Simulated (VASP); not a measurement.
# AcS: single point with PBE

The system is AcS.

```
CELL_PARAMETERS angstrom
5.20593 0.00000 0.00000
0.00000 5.20593 0.00000
0.00000 0.00000 6.55991
ATOMIC_POSITIONS crystal
Ac 0.50000 0.00000 0.23680
Ac 0.00000 0.50000 0.76320
S 0.00000 0.00000 0.00000
S 0.50000 0.50000 0.00000
```

* Program: VASP 6.6.1
* Task: single point
* Functional: PBE
* Potentials or basis: VASP PAW PBE potentials, release 64 (Ac, S)
* Cutoff: 520 eV
* k mesh: 4 × 4 × 4
* Occupations: gaussian, width 0.05 eV
* Spin: no spin polarisation
* Dipole correction: no
* Further INCAR settings: ALGO = Fast; EDIFF = 1e-06; NBANDS = 25

- Pressure: -3.4 GPa
- Largest force: 1.310 eV/Å
- Band gap on the k mesh: zero (bands 17 and 18 overlap by 0.55 eV)

Forces in eV/Å, atoms in the order of the input:
```
Ac   0.000  0.000 -1.310
Ac   0.000  0.000  1.310
S    0.000  0.000  0.000
S    0.000  0.000  0.000
```

Stress tensor (GPa, compression positive):
```
-3.80  0.00  0.00
 0.00 -3.80  0.00
 0.00  0.00 -2.59
```

Levels at points of the mesh, in eV from the Fermi level:
| k point | band 13 | band 14 | band 15 | band 16 | band 17 | band 18 | band 19 | band 20 | band 21 | band 22 |
| --- | --- | --- | --- | --- | --- | --- | --- | --- | --- | --- |
| (0.00, 0.00, 0.00) | -3.90 | -3.47 | -2.23 | -2.23 | -1.39 | 1.19 | 1.31 | 1.41 | 2.03 | 2.03 |
| (0.50, 0.00, 0.00) | -3.33 | -3.33 | -3.19 | -3.19 | -0.35 | -0.35 | 1.53 | 1.53 | 1.82 | 1.82 |
| (0.50, 0.50, 0.00) | -2.71 | -2.71 | -2.40 | -2.40 | 0.11 | 0.11 | 0.71 | 0.71 | 2.67 | 2.75 |
| (0.00, 0.00, 0.50) | -3.89 | -3.58 | -2.31 | -2.31 | -0.35 | 0.87 | 1.51 | 2.22 | 2.24 | 2.48 |
| (0.50, 0.00, 0.50) | -3.38 | -3.38 | -3.24 | -3.24 | 0.11 | 0.11 | 2.16 | 2.16 | 2.16 | 2.16 |
| (0.50, 0.50, 0.50) | -2.71 | -2.71 | -2.39 | -2.39 | 0.20 | 0.20 | 0.25 | 0.25 | 2.29 | 2.29 |

It took 7.1 min on 1 thread of Intel(R) Xeon(R) Platinum 8488C (Sapphire Rapids), on a shared host, peak memory 0.32 GiB.

Caveat: the cell stands under tension; spin-orbit coupling is left out, which moves the levels of the heavy elements; forces of over 1 eV/Å act on the atoms, so gaps and moduli don't describe the material at rest.
